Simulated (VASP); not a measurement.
Crystal: AlPt.

```
CELL_PARAMETERS angstrom
3.06016 0.00000 0.00000
0.00000 3.06016 0.00000
0.00000 0.00000 3.06016
ATOMIC_POSITIONS crystal
Al 0.00110 0.01920 0.01720
Pt 0.49890 0.48080 0.48280
```

This cell differs from its parent crystal: all atoms moved at random, sigma 0.15 Å a component.

```yaml
Program: VASP 6.6.1
Task: relaxation of cell and atoms
Functional: PBEsol
Potentials_or_basis: VASP PAW PBE potentials, release 64 (Al, Pt)
Cutoff: 600 eV
k_mesh: 12 × 12 × 12
Occupations: gaussian, width 0.15 eV
Spin: no spin polarisation
```

At the start: pressure 1.8 GPa; volume 14.33 Å³/atom.

Q: Where does the relaxation end?

A: Over 12 steps the energy falls by 28.5 meV/atom and the volume is 14.34 Å³/atom (+0.1 %); space group Pm-3m (No. 221, to 0.05 Å).

Step by step:
| step | energy change (eV) | largest force (eV/Å) | pressure (GPa) | volume (Å³) |
| --- | --- | --- | --- | --- |
| 1 | 0.0000 | 0.7466 | 1.80 | 28.66 |
| 2 | -0.0330 | 0.3023 | -3.90 | 29.33 |
| 3 | -0.0332 | 0.2821 | -4.19 | 29.37 |
| 4 | -0.0528 | 0.0853 | 0.82 | 28.57 |
| 5 | -0.0528 | 0.0842 | 0.84 | 28.56 |
| 6 | -0.0562 | 0.0133 | 0.30 | 28.63 |
| 7 | -0.0567 | 0.0331 | 0.02 | 28.67 |
| 8 | -0.0567 | 0.0306 | 0.03 | 28.66 |
| 9 | -0.0567 | 0.0282 | 0.04 | 28.66 |
| 10 | -0.0569 | 0.0134 | -0.01 | 28.67 |
| 11 | -0.0569 | 0.0056 | -0.07 | 28.68 |
| 12 | -0.0569 | 0.0035 | -0.07 | 28.68 |

Final structure:
```
Al Pt
1.0
     3.07033    0.00002    0.00001
     0.00003    3.05481    0.00101
     0.00002    0.00097    3.05762
Al Pt
1 1
Direct
  0.00000 0.00012 0.00010
  0.50000 0.49988 0.49990
```

Caveat: the cell differs from its parent crystal (all atoms moved at random, sigma 0.15 Å a component); the PAW data sets were made with another functional, which shifts forces and pressure a little.

The PBEsol cell relaxation behind this (2 atoms in its input) took 9.3 min on one MPI rank of Intel Xeon Platinum 8259CL (Skylake/Cascade Lake). Command: `mpirun -np 1 vasp_std > vasp.out`. The host was shared with other jobs, which can slow a run.
